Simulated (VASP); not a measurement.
LaAs:

```xyz
2
Lattice="4.3494 0.0000 0.0000 2.1747 3.7667 0.0000 2.1747 1.2556 3.5513" Properties=species:S:1:pos:R:3 pbc="T T T"
La    4.3494    2.5111    1.7756
As    0.0000    0.0000    0.0000
```

```yaml
Program: VASP 6.6.1
Task: relaxation of cell and atoms
Functional: PBEsol
Potentials_or_basis: VASP PAW PBE potentials, release 64 (La, As)
Cutoff: 500 eV
k_mesh: 9 × 9 × 9
Occupations: fermi-dirac, width 0.05 eV
Spin: no spin polarisation
```

At the start: pressure -1.3 GPa; volume 29.09 Å³/atom.

Problem. How do energy, volume and symmetry change on relaxing?

Solution. Over 3 steps the energy falls by 2.4 meV/atom and the volume is 28.53 Å³/atom (-1.9 %); space group Fm-3m (No. 225, to 0.1 Å) before and after.

Step by step:
```csv
step,energy change (eV),largest force (eV/Å),pressure (GPa),volume (Å³)
1,0.0000,0.0000,-1.34,58.18
2,-0.0016,0.0000,1.18,56.15
3,-0.0048,0.0000,0.00,57.05
```

Final structure:
```cif
data_structure
_symmetry_space_group_name_H-M 'P 1'
_symmetry_Int_Tables_number 1
_cell_length_a 4.3211
_cell_length_b 4.3211
_cell_length_c 4.3211
_cell_angle_alpha 60.000
_cell_angle_beta 60.000
_cell_angle_gamma 60.000
_cell_volume 57.05
loop_
_atom_site_label
_atom_site_type_symbol
_atom_site_fract_x
_atom_site_fract_y
_atom_site_fract_z
_atom_site_occupancy
La1 La 0.50000 0.50000 0.50000 1
As1 As 0.00000 0.00000 0.00000 1
```

Caveat: the PAW data sets were made with another functional, which shifts forces and pressure a little.

The PBEsol cell relaxation behind this (2 atoms in its input) needed 70 s of wall time on one MPI rank of Intel Xeon 8481C. Launch command: `mpirun -np 1 vasp_std > vasp.out`. The host was shared with other jobs.
